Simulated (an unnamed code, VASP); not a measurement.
**One calculation of GaAs, two programs**

```xyz
2
Lattice="0.0000 2.7385 3.0123 2.7385 0.0000 3.0123 2.7385 2.7385 0.0000" Properties=species:S:1:pos:R:3 pbc="T T T"
Ga    0.0000    0.0000    0.0000
As    4.1077    4.1077    4.5184
```

Alike in both runs: task single point; functional r2SCAN; k mesh 10 × 10 × 10; occupations gaussian, width 0.05 eV; no spin polarisation.

|  | VASP | unnamed code |
| --- | --- | --- |
| version | VASP 6.6.1 | unnamed code |
| potentials or method | VASP PAW PBE potentials, release 64 (Ga_d, As) | scalar-relativistic, plane waves, PAW |
| plane-wave cutoff (eV) | 520 | 500 |
| valence electrons in the cell | 18 | 28 |

```csv
,VASP,unnamed code,unnamed code less VASP
gap on the k mesh at the Fermi level (eV),0.69,0.71,+0.019
least direct gap on the mesh (eV),0.69,0.71,+0.019
pressure (GPa),0.5,0.4,-0.14
"traceless stress, the component that is largest in VASP (GPa)",-5.03,-5.04,-0.013
```

VASP's potentials were made for PBE, not for r2SCAN. With one functional, cell and mesh, what is left measures potentials, basis and numerics. VASP's potentials hold 18 valence electrons a cell and the unnamed code's 28, so a difference there can come from the potentials and not from the codes.

Run times:

- unnamed code: 13 s of wall time on 1 thread of an Intel Xeon at 2.7 GHz, started by `dft run input.yaml --threads 1 --pin off --max-ram 2560MiB --backend cpu --events-out ev --progress --plain --runs-dir out`.

Each run was timed once on a host shared with other jobs, which can slow it. A time includes anything else that the run computed. The unnamed code was a development build. These times show the scale of the cost.
